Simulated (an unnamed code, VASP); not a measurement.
This is a calculation of CuO for VASP 6.6.1.

INCAR

```
PREC = Accurate ; ENCUT = 520
EDIFF = 1E-6 ; ISMEAR = -1
SIGMA = 0.05 ; LREAL = F
LASPH = T ; NELM = 80
ALGO = Normal ; ISIF = 2
LWAVE = F ; LCHARG = F
NBANDS = 25
```

File KPOINTS:

```
regular mesh
0
Gamma
  9 9 5
```

File POSCAR:

```
CuO
1.0
    2.8405840181      0.0000000000      0.0000000000
    0.0385446830      2.8403655272      0.0000000000
    0.0172589332      0.0170118330      5.1063800938
Cu O
2 2
Direct
    0.0000000000      0.5000000000      0.0000000000
    0.5000000000      0.0000000000      0.5000000000
    0.9984239700      0.0016717800      0.7498871000
    0.0015760300      0.9983282200      0.2501129000
```

Potentials or basis: VASP PAW LDA potentials, release 64 (Cu, O).

The run is started by

```sh
$ cat potpaw_LDA.64/Cu/POTCAR potpaw_LDA.64/O/POTCAR > POTCAR
$ mpirun -np 1 vasp_std > vasp.out
```

Task: Translate it to the unnamed code. Potentials there: all-electron LAPW, scalar-relativistic.

Result: As run (the cutoff follows the program's own potentials):

input.yaml

```yaml
crystal:
  lattice:
    - [2.8405840181, 0.0, 0.0]
    - [0.038544683, 2.8403655272, 0.0]
    - [0.0172589332, 0.017011833, 5.1063800938]
  atoms:
    - { symbol: Cu, position: [0.0, 0.5, 0.0] }
    - { symbol: Cu, position: [0.5, 0.0, 0.5] }
    - { symbol: O, position: [0.99842397, 0.00167178, 0.7498871] }
    - { symbol: O, position: [0.00157603, 0.99832822, 0.2501129] }
kpoints:
  mp_grid: { grid: [9, 9, 5] }
scf:
  occupations: { method: fermi_dirac, width: 0.05 }
hamiltonian:
  xc: lda
  pseudopotentials: { kind: all_electron, lapw: { basis_error: 0.002 } }
output:
  forces: true
  stress: true
  eigenvalues: true
```

Potentials or basis: all-electron LAPW, scalar-relativistic.

Launch:

```bash
$ dft run input.yaml --threads 2 --pin off --max-ram 8192MiB --backend cpu --events-out ev --progress --plain --runs-dir out
```

Both were run:

|  | VASP | unnamed code | unnamed code less VASP |
| --- | --- | --- | --- |
| gap on the k mesh at the Fermi level (eV) | none | none | - |
| pressure (GPa) | -0.5 | -1.3 | -0.78 |
| traceless stress, the component that is largest in VASP (GPa) | -1.73 | -2.04 | -0.312 |
| rms of the force components (eV/Å) | 0.006 | 0.005 | -0.0002 |

LDA's correlation is that of Perdew and Zunger in VASP and of Perdew and Wang (1992) in the unnamed code. Atom by atom the forces differ by 0.001 eV/Å (rms over components). A gap of «none» marks a metal or a gap that the smearing closes. The unnamed code ran all-electron here, and VASP with PAW potentials.

Time and hardware:

- unnamed code: 72 s of wall time on 2 threads of an Arm Neoverse V1, started by `dft run input.yaml --threads 2 --pin off --max-ram 8192MiB --backend cpu --events-out ev --progress --plain --runs-dir out`.

Each run was timed once on a host shared with other jobs, which can slow it. A time includes anything else that the run computed. The unnamed code was a development build.
